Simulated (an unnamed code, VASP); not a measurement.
## One calculation of CdTeH2, two programs

```
Cd Te H
1.0
     4.67955    0.00000    0.00000
    -2.33977    4.05261    0.00000
     0.00000    0.00000   18.52995
Cd Te H
1 1 2
Cartesian
  0.0000 2.7017 4.5299
  2.3398 1.3509 4.0000
  -0.8006 0.4623 5.6199
  0.8006 -0.4623 5.6199
```

Alike in both runs: task single point; functional PBE; dispersion D3(BJ); k mesh 6 × 6 × 1; occupations gaussian, width 0.05 eV; no spin polarisation.

|  | VASP | unnamed code |
| --- | --- | --- |
| version | VASP 6.6.1 | unnamed code |
| potentials or method | VASP PAW PBE potentials, release 64 (Cd, Te, H) | scalar-relativistic, plane waves, PAW |
| plane-wave cutoff (eV) | 400 | 420 |
| valence electrons in the cell | 20 | 38 |

|  | VASP | unnamed code | unnamed code less VASP |
| --- | --- | --- | --- |
| gap on the k mesh at the Fermi level (eV) | 0.40 | 0.40 | +0.003 |
| rms of the force components (eV/Å) | 0.552 | 0.547 | -0.0047 |

Atom by atom the forces differ by 0.008 eV/Å (rms over components). VASP's potentials hold 20 valence electrons a cell and the unnamed code's 38, so a difference there can come from the potentials and not from the codes.

Spin-orbit coupling is off throughout.

Run times:

|  | VASP | unnamed code |
| --- | --- | --- |
| wall time | not given | 17 s |
| run on | 1 core | 1 thread |
| processor | Intel Xeon 6975P-C (Granite Rapids) | Intel Xeon Platinum 8259CL (Skylake/Cascade Lake) |
| launch command | `mpirun -np 1 vasp_std > vasp.out` | `dft run input.yaml --threads 1 --pin off --max-ram 3072MiB --backend cpu --events-out ev --progress --plain --runs-dir out` |

Each time is that of a single run on a host shared with other jobs, which can slow it. A run may also have computed things that aren't shown. The unnamed code was a development build. These times show the scale of the cost.
